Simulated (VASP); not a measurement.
# Pd: relaxation of cell and atoms with PBE

Pd:

```xyz
2
Lattice="-2.4277 2.4277 1.3352 2.4277 -2.4277 1.3352 2.4277 2.4277 -1.3352" Properties=species:S:1:pos:R:3 pbc="T T T"
Pd    0.0000   -1.2139   -0.3338
Pd    0.0000    1.2139    0.3338
```

```json
{"Program": "VASP 6.6.1", "Task": "relaxation of cell and atoms", "Functional": "PBE", "Potentials or basis": "VASP PAW PBE potentials, release 64 (Pd)", "Cutoff": "600 eV", "k mesh": "16 × 16 × 16", "Occupations": "fermi-dirac, width 0.08 eV", "Spin": "no spin polarisation", "Target pressure": "0.67 GPa", "Dipole correction": "no", "Further INCAR settings": "ALGO = Normal; EDIFF = 1e-06; IBRION = 2; EDIFFG = -0.005; NSW = 60; ISIF = 3"}
```

```
Relaxed volume                                             : 16.78 Å³/atom
Relaxed cell                                               : a = 3.782 Å, b = 3.782 Å, c = 3.782 Å, α = 97.25°, β = 97.25°, γ = 138.40°
Space group after relaxing (to 0.1 Å)                      : I4_1/amd (No. 141)
Energy change on relaxing (the run minimises the enthalpy) : -41.6 meV/atom
Ionic steps                                                : 11
Pressure after relaxing                                    : 0.7 GPa
Band gap on the k mesh                                     : zero (bands 10 and 11 overlap by 1.00 eV)
```

The path:
| step | energy change (eV) | largest force (eV/Å) | pressure (GPa) | volume (Å³) |
| --- | --- | --- | --- | --- |
| 1 | 0.0000 | 0.0000 | 11.50 | 31.48 |
| 2 | 0.0017 | 0.0000 | -8.75 | 36.57 |
| 3 | -0.0819 | 0.0000 | 0.22 | 33.68 |
| 4 | -0.0818 | 0.0000 | 0.42 | 33.63 |
| 5 | -0.0831 | 0.0000 | 0.70 | 33.55 |
| 6 | -0.0831 | 0.0000 | 0.73 | 33.55 |
| 7 | -0.0831 | 0.0000 | 0.74 | 33.55 |
| 8 | -0.0833 | 0.0000 | 0.60 | 33.58 |
| 9 | -0.0832 | 0.0000 | 0.68 | 33.56 |
| 10 | -0.0832 | 0.0000 | 0.63 | 33.57 |
| 11 | -0.0832 | 0.0000 | 0.65 | 33.57 |

Final structure:
```
CELL_PARAMETERS angstrom
-2.49973 2.49973 1.34298
2.49973 -2.49973 1.34298
2.49973 2.49973 -1.34298
ATOMIC_POSITIONS crystal
Pd 0.62500 0.87500 0.75000
Pd 0.37500 0.12500 0.25000
```

Levels at points of the mesh, in eV from the Fermi level:
```tsv
k point	band 8	band 9	band 10	band 11	band 12	band 13
(0.00, 0.00, 0.00)	-1.09	-1.09	0.01	0.79	6.18	6.18
(0.50, 0.00, 0.00)	-0.86	-0.30	-0.13	2.41	5.44	7.66
(0.50, 0.50, 0.00)	-1.30	-0.58	-0.58	-0.19	-0.19	12.04
(0.50, 0.50, 0.50)	-0.98	-0.92	-0.92	0.48	0.48	5.31
```

Wall time 39 min on 1 thread of Intel Xeon 8259CL, on a shared host, peak memory 0.29 GiB.

Caveat: the cell is relaxed towards a set pressure, so the run minimises the enthalpy, not the energy.
